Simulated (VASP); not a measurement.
CdH2:

```
CELL_PARAMETERS angstrom
3.52097 0.00000 0.00000
0.00000 3.52097 0.00000
0.00000 0.00000 5.37230
ATOMIC_POSITIONS crystal
Cd 0.00000 0.50000 0.70000
Cd 0.50000 0.00000 0.30000
H 0.00000 0.00000 0.00000
H 0.50000 0.50000 0.00000
H 0.00000 0.50000 0.27000
H 0.50000 0.00000 0.73000
```

| Quantity | Value |
| --- | --- |
| Program | VASP 6.6.1 |
| Task | relaxation of cell and atoms |
| Functional | PBE |
| Potentials or basis | VASP PAW PBE potentials, release 64 (Cd, H) |
| Cutoff | 500 eV |
| k mesh | 6 × 6 × 4 |
| Occupations | gaussian, width 0.1 eV |
| Spin | no spin polarisation |

At the start: pressure -6.0 GPa; volume 11.10 Å³/atom.

Q: Where does the relaxation end?

A: Over 29 steps the energy falls by 312.7 meV/atom and the volume is 12.10 Å³/atom (+9.0 %); space group P4/nmm (No. 129, to 0.1 Å) before and after.

Step by step:
```
step  energy change (eV)  largest force (eV/Å)  pressure (GPa)  volume (Å³)
   1              0.0000                1.3393           -5.96        66.60
   2             -0.3656                1.3957           -2.70        62.69
   3             -0.6345                1.0346           12.79        53.44
   4             -0.6742                1.2104            7.10        55.91
   5             -0.9920                0.8989            6.66        57.28
   6             -1.3414                1.6018            9.12        61.40
   7             -1.5385                1.2286            6.20        64.54
   8             -1.8366                0.3132            0.07        74.55
   9             -1.8456                0.1814           -0.73        76.51
  10             -1.8459                0.1594           -0.85        76.85
  11             -1.8503                0.1289           -0.66        76.54
  12             -1.8577                0.0413           -0.04        75.62
  13             -1.8583                0.0421            0.20        75.28
  14             -1.8595                0.0419            0.12        75.40
  15             -1.8620                0.0423           -0.14        75.74
  16             -1.8622                0.0481           -0.63        76.40
  17             -1.8628                0.0458           -0.39        76.09
  18             -1.8641                0.0646           -0.28        75.79
  19             -1.8665                0.1243            0.11        74.87
  20             -1.8648                0.2553            0.99        73.00
  21             -1.8668                0.1797            0.44        74.17
  22             -1.8672                0.1691            0.43        74.09
  23             -1.8685                0.1383            0.42        73.86
  24             -1.8700                0.0807            0.41        73.39
  25             -1.8701                0.1539            0.45        72.43
  26             -1.8705                0.1114            0.43        72.86
  27             -1.8716                0.1014            0.35        72.84
  28             -1.8741                0.0672            0.15        72.76
  29             -1.8760                0.0181           -0.19        72.58
```

Final structure:
```xyz
6
Lattice="4.0870 0.0000 0.0000 0.0000 4.0870 0.0000 0.0000 0.0000 4.3450" Properties=species:S:1:pos:R:3 pbc="T T T"
Cd    0.0000    2.0435    3.5952
Cd    2.0435    0.0000    0.7498
H     0.0000    0.0000    0.0000
H     2.0435    2.0435    0.0000
H     0.0000    2.0435    1.8436
H     2.0435    0.0000    2.5014
```

Caveat: a cell axis changed by over 15 % at a fixed basis, so the end point is rough.

The PBE cell relaxation behind this (6 atoms in its input) took 11 min on one MPI rank of Intel Xeon (Emerald Rapids). Launch command: `mpirun -np 1 vasp_std > vasp.out`. The host was shared, so the time is rough.
